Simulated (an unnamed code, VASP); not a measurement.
One calculation of SbPt, two programs

```xyz
2
Lattice="0.0000 2.7754 2.7754 2.7754 0.0000 2.7754 2.7754 2.7754 0.0000" Properties=species:S:1:pos:R:3 pbc="T T T"
Sb    0.0000    0.0000    0.0000
Pt    4.1631    4.1631    4.1631
```

Alike in both runs: task relaxation of cell and atoms; functional PBE; k mesh 6 × 6 × 6; occupations gaussian, width 0.1 eV; no spin polarisation.

```csv
,VASP,unnamed code
version,VASP 6.6.1,unnamed code
potentials or method,"VASP PAW PBE potentials, release 64 (Sb, Pt), cutoff 600 eV","scalar-relativistic, plane waves, PAW"
valence electrons in the cell,15,33
```

|  | VASP | unnamed code | unnamed code less VASP |
| --- | --- | --- | --- |
| gap on the k mesh at the Fermi level, each at its own relaxed structure (eV) | none | none | - |
| relaxed volume (Å³/atom) | 27.00 | 27.04 | +0.037 |
| relaxed cell length with the largest relative difference (Å) | 4.243 | 4.245 | +0.0019 |

A gap of «none» marks a metal or a gap that the smearing closes. VASP's potentials hold 15 valence electrons a cell and the unnamed code's 33, so a difference there can come from the potentials and not from the codes.

Spin-orbit coupling is off throughout. Noted on VASP's run: the volume moved by over 15 %.

How long it took:

- unnamed code: 8.2 s of wall time on 1 thread of an Intel Xeon 6975P-C (Granite Rapids), started by `dft run input.yaml --threads 1 --pin off --max-ram 2560MiB --backend cpu --events-out ev --progress --plain --runs-dir out`.

Each time is that of a single run on a shared host, so it is rough. The unnamed code's time covers its whole relaxation, of 6 steps. The unnamed code was a development build. These times show the scale of the cost.
